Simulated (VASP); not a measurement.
# BN (I-4m2) in VASP: relaxation of the atoms with LDA

Aim: the relaxation of the atoms of BN with LDA.

All numbers are computed with VASP 6.6.1; they aren't measurements. Logs are shortened: lines on timing, memory, paths and dates and some standing lists are left out, and cuts for length are marked.

## 1. The cell of the first run

The structure is tetragonal, space group I-4m2 (No. 119). Conventional cell: a = 2.506 Å, b = 2.506 Å, c = 3.602 Å, α = 90.00°, β = 90.00°, γ = 90.00°. B (site symmetry -4m2) has 4 N at 1.54 Å within 2.1 Å. N (site symmetry -4m2) has 4 B at 1.54 Å within 2.1 Å.

## 2. Relaxation of the atoms, LDA (strained cell)

INCAR

```
SYSTEM = BN
  PREC = Accurate
  ENCUT = 520
  EDIFF = 1E-7
  ISMEAR = 0
  SIGMA = 0.02
  LREAL = .False.
  LASPH = .True.
  NELM = 120
  ALGO = Normal
  ISIF = 2
  LWAVE = .False.
  LCHARG = .False.
  IBRION = 2
  NSW = 60
  EDIFFG = -0.002
  GGA_COMPAT = .False.
  NELMIN = 4
```

KPOINTS

```
Automatic mesh
0
Gamma
  10 10 10
  0 0 0
```

POSCAR

```
BN
1.0
    0.0000000000      1.7723530660      1.8009971559
    1.7723530660      0.0000000000      1.8009971559
    1.7723530660      1.7723530660      0.0000000000
B N
1 1
Direct
    0.0000000000      0.0000000000      0.0000000000
    0.2500000000      0.2500000000      0.2500000000
```

Potentials or basis: VASP PAW LDA potentials, release 64 (B, N).

Started as:

```console
$ cat potpaw_LDA.64/B/POTCAR potpaw_LDA.64/N/POTCAR > POTCAR
$ mpirun -np 1 vasp_std > vasp.out
```

OUTCAR:

```text
SYSTEM = BN
   PREC = Accurate
   ENCUT = 520
   EDIFF = 1E-7
   ISMEAR = 0
   LREAL = .False.
   LASPH = .True.
   NELM = 120
   ISIF = 2
   IBRION = 2
   NSW = 60
   EDIFFG = -0.002
   NELMIN = 4

 ion  position               nearest neighbor table
   1  0.000  0.000  0.000-   2 1.54   2 1.54   2 1.54   2 1.54
   2  0.250  0.250  0.250-   1 1.54   1 1.54   1 1.54   1 1.54

  LATTYP: Found a body centered tetragonal cell.
 ALAT       =     2.5064857433
 C/A-ratio  =     1.4370695391

  Lattice vectors:

 A1 = (  -1.7723530660,   0.0000000000,   1.8009971559)
 A2 = (   1.7723530660,   0.0000000000,   1.8009971559)
 A3 = (   0.0000000000,   1.7723530660,  -1.8009971559)

Analysis of symmetry for initial positions (statically):
=====================================================================
 Subroutine PRICEL returns:
 Original cell was already a primitive cell.

 Routine SETGRP: Setting up the symmetry group for a
 body centered tetragonal supercell.

 Subroutine GETGRP returns: Found  8 space group operations
 (whereof  8 operations were pure point group operations)
 out of a pool of 16 trial point group operations.

The static configuration has the point symmetry D_2d.

Analysis of symmetry for dynamics (positions and initial velocities):
=====================================================================
 Subroutine PRICEL returns:
 Original cell was already a primitive cell.

 Routine SETGRP: Setting up the symmetry group for a
 body centered tetragonal supercell.

 Subroutine GETGRP returns: Found  8 space group operations
 (whereof  8 operations were pure point group operations)
 out of a pool of 16 trial point group operations.

The dynamic configuration has the point symmetry D_2d.

 Subroutine INISYM returns: Found  8 space group operations
 (whereof  8 operations are pure point group operations),
 and found     1 'primitive' translations

----------------------------------------------------------------------------------------

                                     Primitive cell

  volume of cell :      11.3147

  direct lattice vectors                    reciprocal lattice vectors
     0.000000000  1.772353066  1.800997156    -0.282110833  0.282110833  0.277623981
     1.772353066  0.000000000  1.800997156     0.282110833 -0.282110833  0.277623981
     1.772353066  1.772353066  0.000000000     0.282110833  0.282110833 -0.277623981

  length of vectors
     2.526821352  2.526821352  2.506485743     0.486053617  0.486053617  0.486053617

  position of ions in fractional coordinates (direct lattice)
     0.000000000  0.000000000  0.000000000
     0.250000000  0.250000000  0.250000000

  ion indices of the primitive-cell ions
   primitive index   ion index
                 1           1
                 2           2

----------------------------------------------------------------------------------------

 KPOINTS: Automatic mesh

Automatic generation of k-mesh.
 Grid dimensions read from file:
 generate k-points for:   10   10   10

 Generating k-lattice:

  Cartesian coordinates                     Fractional coordinates (reciprocal lattice)
    -0.028211083  0.028211083  0.027762398     0.100000000  0.000000000  0.000000000
     0.028211083 -0.028211083  0.027762398     0.000000000  0.100000000  0.000000000
     0.028211083  0.028211083 -0.027762398    -0.000000000 -0.000000000  0.100000000

  Length of vectors
     0.048605362  0.048605362  0.048605362

  Shift w.r.t. Gamma in fractional coordinates (k-lattice)
     0.000000000  0.000000000  0.000000000

 Subroutine IBZKPT returns following result:
 ===========================================

 Found    102 irreducible k-points:

 Following reciprocal coordinates:
            Coordinates               Weight
  0.000000  0.000000  0.000000      1.000000
  0.100000 -0.000000  0.000000      8.000000
  0.200000 -0.000000  0.000000      8.000000
  0.300000  0.000000  0.000000      8.000000
  0.400000 -0.000000  0.000000      8.000000
  0.500000 -0.000000  0.000000      4.000000
[... 16 lines left out ...]
  0.300000  0.300000  0.000000      2.000000
  0.400000  0.300000  0.000000      8.000000
 [... further k-points ...]
   k-points           NKPTS =    102   k-points in BZ     NKDIM =    102   number of bands    NBANDS=      8
   number of dos      NEDOS =    301   number of ions     NIONS =      2
   total plane-waves  NPLWV =   8000
   dimension x,y,z NGX =    20 NGY =   20 NGZ =   20
   dimension x,y,z NGXF=    40 NGYF=   40 NGZF=   40
   ions per type =               1   1
   NGX,Y,Z   is equivalent  to a cutoff of  13.16, 13.16, 13.27 a.u.
   NGXF,Y,Z  is equivalent  to a cutoff of  26.32, 26.32, 26.53 a.u.
 SYSTEM =  BN
   PREC   = accura    normal or accurate (medium, high low for compatibility)
   ISTART =      0    job   : 0-new  1-cont  2-samecut
   ICHARG =      2    charge: 1-file 2-atom 10-const
   ISPIN  =      1    spin polarized calculation?
   LNONCOLLINEAR =      F non collinear calculations
   LSORBIT =      F    spin-orbit coupling
   LASPH  =      T    aspherical Exc in radial PAW
   ENCUT  =  520.0 eV  38.22 Ry    6.18 a.u.   4.70  4.70  4.66*2*pi/ulx,y,z
   NELM   =    120;   NELMIN=  4; NELMDL= -5     # of ELM steps
   EDIFF  = 0.1E-06   stopping-criterion for ELM
   LREAL  =      F    real-space projection
   EDIFFG = -.2E-02   stopping-criterion for IOM
   NSW    =     60    number of steps for IOM
   IBRION =      2    ionic relax: 0-MD 1-quasi-New 2-CG
   NFREE  =      1    steps in history (QN), initial steepest desc. (CG)
   ISIF   =      2    stress and relaxation
   ISYM   =      2    0-nonsym 1-usesym 2-fastsym
   POTIM  = 0.5000    time-step for ionic-motion
   TEBEG  =    0.0;   TEEND  =   0.0 temperature during run
   PSTRESS=    0.0 pullay stress
   NELECT =       8.0000    total number of electrons
   NUPDOWN=      -1.0000    fix difference up-down
   EMIN   =  10.00;   EMAX   =-10.00  energy-range for DOS
   EFERMI =   0.00;   METHOD = LEGACY
   ISMEAR =     0;   SIGMA  =   0.02  broadening in eV -4-tet -1-fermi 0-gaus
   EFERMI_NEDOS =   21; number of points for ismear=-14 and -15
   IALGO  =     38    algorithm
   IMIX   =      4    mixing-type and parameters
     AMIX     =   0.40;   BMIX     =  1.00
     AMIX_MAG =   1.60;   BMIX_MAG =  1.00
  volume/ion in A,a.u.               =       5.66        38.18
  Fermi-wavevector in a.u.,A,eV,Ry     =   1.458446  2.756063 28.940469  2.127064
  Thomas-Fermi vector in A             =   2.575129
   LORBIT       =      0    0 simple, 1 ext, 2 COOP (PROOUT), +10 PAW based schemes
   GGA     = CA    functional components
   LHFCALC =     F    Hartree Fock is set to
   AEXX    =    0.0000 exact exchange contribution
   IVDW    =     0    specifies the selected vdW correction
   LEPSILON=     F    determine dielectric tensor
   LRPA    =     F    only Hartree local field effects (RPA)
 conjugate gradient relaxation of ions
 non-spin polarized calculation
 Gauss-broadening in eV      SIGMA  =   0.02
  energy-cutoff  :      520.00
  volume of cell :       11.31
 maximum number of plane-waves:       318
   NGX =  9   NGY =  9   NGZ =  9

 number of electron       7.9999999 magnetization

 Free energy of the ion-electron system (eV)
  ---------------------------------------------------
  ext. energy  EPLUGINS =         0.00000000
  ---------------------------------------------------
  free energy    TOTEN  =       -19.40566053 eV

  energy without entropy =      -19.40566053  energy(sigma->0) =      -19.40566053

 E-fermi :   8.1939     XC(G=0): -13.3123

 val. band max:        7.9919413855   @ k =   0.0000   0.0000   0.0000
 cond. band min:      12.2324883653   @ k =   0.5000   0.0000   0.5000
 fundamental gap:      4.2405469798
 Fermi energy:         8.1939285982

 k-point     1 :       0.0000    0.0000    0.0000
  band No.  band energies     occupation
      1     -12.6278      2.00000
      2       7.8233      2.00000
      3       7.9919      2.00000
      4       7.9919      2.00000
      5      16.7851      0.00000
      6      16.7851      0.00000
      7      16.8998      0.00000
      8      19.0786      0.00000

 k-point     2 :       0.1000   -0.0000    0.0000
  band No.  band energies     occupation
      1     -12.3755      2.00000
      2       6.6333      2.00000
      3       7.6068      2.00000
      4       7.7326      2.00000
      5      17.1291      0.00000
      6      17.1923      0.00000
      7      17.3321      0.00000
      8      19.7900      0.00000

 k-point     3 :       0.2000   -0.0000    0.0000
  band No.  band energies     occupation
      1     -11.6309      2.00000
      2       3.8498      2.00000
      3       6.9822      2.00000
      4       7.1536      2.00000
      5      17.6853      0.00000
      6      18.0427      0.00000
      7      18.1272      0.00000
      8      21.3027      0.00000

 k-point     4 :       0.3000    0.0000    0.0000
  band No.  band energies     occupation
      1     -10.4460      2.00000
      2       0.7950      2.00000
      3       6.3562      2.00000
      4       6.5722      2.00000
      5      18.1302      0.00000
      6      18.6631      0.00000
      7      18.6930      0.00000
      8      22.5324      0.00000

 k-point     5 :       0.4000   -0.0000    0.0000
  band No.  band energies     occupation
      1      -9.0081      2.00000
      2      -1.8779      2.00000
      3       5.9264      2.00000
      4       6.1746      2.00000
      5      18.3501      0.00000
      6      18.8329      0.00000
      7      18.9089      0.00000
      8      23.1885      0.00000

 k-point     6 :       0.5000   -0.0000    0.0000
  band No.  band energies     occupation
      1      -8.1376      2.00000
      2      -3.1756      2.00000
      3       5.7758      2.00000
      4       6.0358      2.00000
      5      18.3795      0.00000
      6      18.8305      0.00000
      7      18.9735      0.00000
      8      23.3897      0.00000

 k-point     7 :       0.1000    0.1000    0.0000
  band No.  band energies     occupation
      1     -12.2992      2.00000
      2       7.0118      2.00000
      3       7.1993      2.00000
      4       7.1993      2.00000
      5      16.4671      0.00000
      6      17.8704      0.00000
      7      17.8704      0.00000
      8      19.8633      0.00000
[... 133 lines left out ...]
 k-point    20 :      -0.4000    0.2000    0.0000
  band No.  band energies     occupation
      1      -7.5987      2.00000
      2      -2.1784      2.00000
      3       2.7672      2.00000
      4       5.1713      2.00000
      5      17.1506      0.00000
      6      20.9650      0.00000
      7      21.2243      0.00000
      8      24.0594      0.00000

 k-point    21 :      -0.3000    0.2000    0.0000
  band No.  band energies     occupation
      1      -8.7020      2.00000
      2      -0.5444      2.00000
      3       2.6655      2.00000
      4       5.8974      2.00000
      5      18.0523      0.00000
      6      20.1297      0.00000
      7      20.6836      0.00000
      8      23.1483      0.00000

 k-point    22 :      -0.2000    0.2000    0.0000
  band No.  band energies     occupation
      1     -10.0287      2.00000
      2       1.5501      2.00000
      3       3.3978      2.00000
      4       6.7045      2.00000
      5      18.9339      0.00000
      6      19.0431      0.00000
      7      19.5533      0.00000
      8      22.1145      0.00000

 k-point    23 :       0.3000    0.3000    0.0000
  band No.  band energies     occupation
      1      -9.8020      2.00000
      2       2.5413      2.00000
      3       4.2121      2.00000
      4       4.2121      2.00000
      5      14.2358      0.00000
      6      19.0811      0.00000
      7      22.9664      0.00000
      8      22.9664      0.00000

 k-point    24 :       0.4000    0.3000    0.0000
  band No.  band energies     occupation
      1      -8.7539      2.00000
      2       0.9641      2.00000
      3       3.2606      2.00000
      4       3.7982      2.00000
      5      14.2113      0.00000
      6      18.9564      0.00000
      7      23.7825      0.00000
      8      23.8507      0.00000

 [... further k-points ...]

------------------------ aborting loop because EDIFF is reached ----------------------------------------

  FORCE on cell =-STRESS in cart. coord.  units (eV):
  Direction    XX          YY          ZZ          XY          YZ          ZX
  --------------------------------------------------------------------------------------
  -------------------------------------------------------------------------------------
  Total        0.7333650      0.7333650     -0.0080958      0.0000000     -0.0000000      0.0000000
  in kB      103.8454006    103.8454006     -1.1463800      0.0000000     -0.0000000      0.0000000
  external PRESSURE =      68.8481404 kB  Pullay stress =       0.0000000 kB

 VOLUME and BASIS-vectors are now :
 -----------------------------------------------------------------------------
  energy-cutoff  :      520.00
  volume of cell :       11.31
      direct lattice vectors                 reciprocal lattice vectors
     0.000000000  1.772353066  1.800997156    -0.282110833  0.282110833  0.277623981
     1.772353066  0.000000000  1.800997156     0.282110833 -0.282110833  0.277623981
     1.772353066  1.772353066  0.000000000     0.282110833  0.282110833 -0.277623981

 POSITION                                       TOTAL-FORCE (eV/Angst)
 -----------------------------------------------------------------------------------
      0.00000      0.00000      0.00000         0.000000      0.000000      0.000000
      0.88618      0.88618      0.90050        -0.000000     -0.000000     -0.000000
 -----------------------------------------------------------------------------------
    total drift:                                0.000000      0.000000     -0.000001

  FREE ENERGIE OF THE ION-ELECTRON SYSTEM (eV)
  ---------------------------------------------------
  free  energy   TOTEN  =       -19.4056605252 eV

  energy  without entropy=      -19.4056605252  energy(sigma->0) =      -19.40566053

 reached required accuracy - stopping structural energy minimisation
```

It took 14 s on 1 thread of Intel Xeon 8481C, shared host; peak memory 0.11 GiB.

What came out:

* Free energy: -19.4057 eV
* Pressure after relaxing: 6.9 GPa
* Band gap on the k mesh: 4.24 eV (least direct gap 8.79 eV)

Stress tensor (GPa, compression positive):
```
10.38  0.00  0.00
 0.00 10.38  0.00
 0.00  0.00 -0.11
```

Final structure:
```cif
data_structure
_symmetry_space_group_name_H-M 'P 1'
_symmetry_Int_Tables_number 1
_cell_length_a 2.5268
_cell_length_b 2.5268
_cell_length_c 2.5065
_cell_angle_alpha 60.266
_cell_angle_beta 60.266
_cell_angle_gamma 59.468
_cell_volume 11.31
loop_
_atom_site_label
_atom_site_type_symbol
_atom_site_fract_x
_atom_site_fract_y
_atom_site_fract_z
_atom_site_occupancy
B1 B 0.00000 0.00000 0.00000 1
N1 N 0.25000 0.25000 0.25000 1
```

Levels at points of the mesh, in eV from the valence-band top:
```csv
k point,band 2,band 3,band 4,band 5,band 6,band 7
"(0.00, 0.00, 0.00)",-0.17,0.00,0.00,8.79,8.79,8.91
"(0.50, 0.00, 0.00)",-11.17,-2.22,-1.96,10.39,10.84,10.98
"(0.50, 0.50, 0.00)",-9.38,-5.05,-5.05,4.54,9.59,18.28
"(0.50, 0.00, 0.50)",-9.14,-5.27,-5.27,4.24,9.20,18.18
```

Caveat: the cell differs from its parent crystal (strained cell). A k mesh can miss the band edges.
